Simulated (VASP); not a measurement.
**LiMg6Mo: single point with BLYP**

LiMg6Mo:

```xyz
8
Lattice="4.2083 -0.0153 0.0043 -0.0107 4.1967 4.4237 0.0193 -4.2484 4.4741" Properties=species:S:1:pos:R:3 pbc="T T T"
Mo    0.0011   -0.0063    1.0912
Mg    2.1072   -0.0260    3.1527
Mg    2.1118   -0.0538    7.9476
Mg    2.1172   -2.2063    5.5670
Mg    2.1018    2.1265    5.5411
Mg    0.0106   -2.1067    3.3530
Mg   -0.0042    2.0678    3.3281
Li    0.0054   -0.0326    5.6190
```

```
Program             : VASP 6.6.1
Task                : single point
Functional          : BLYP
Potentials or basis : VASP PAW PBE potentials, release 64 (Mo_sv, Mg, Li_sv)
Cutoff              : 520 eV
k mesh              : 6 × 5 × 5
Occupations         : methfessel-paxton, width 0.1 eV
Spin                : no spin polarisation
```

```json
{
  "Largest force": "0.049 eV/Å",
  "Band gap on the k mesh": "zero (an odd number of electrons rules out a gap without spin polarisation)"
}
```

Forces on the atoms (eV/Å):
```
Mo   0.000  0.000  0.034
Mg  -0.002  0.017  0.000
Mg   0.002 -0.017  0.012
Mg   0.003  0.015  0.030
Mg  -0.003 -0.017 -0.006
Mg  -0.002 -0.037 -0.009
Mg   0.002  0.040 -0.013
Li   0.001 -0.002 -0.049
```

Levels at points of the mesh, in eV from the Fermi level:
```tsv
k point	band 11	band 12	band 13	band 14	band 15	band 16	band 17	band 18
(0.00, 0.00, 0.00)	-0.99	-0.53	-0.39	-0.37	0.12	0.72	0.81	0.87
(0.50, 0.00, 0.00)	-1.64	-0.90	-0.86	-0.80	-0.57	0.69	0.72	1.14
```

Wall time 3.5 min on 1 thread of Intel(R) Xeon(R) 6975P-C (Granite Rapids) (shared host), peak memory 0.44 GiB.

Caveat: the PAW data sets were made with another functional, which shifts forces and pressure a little.
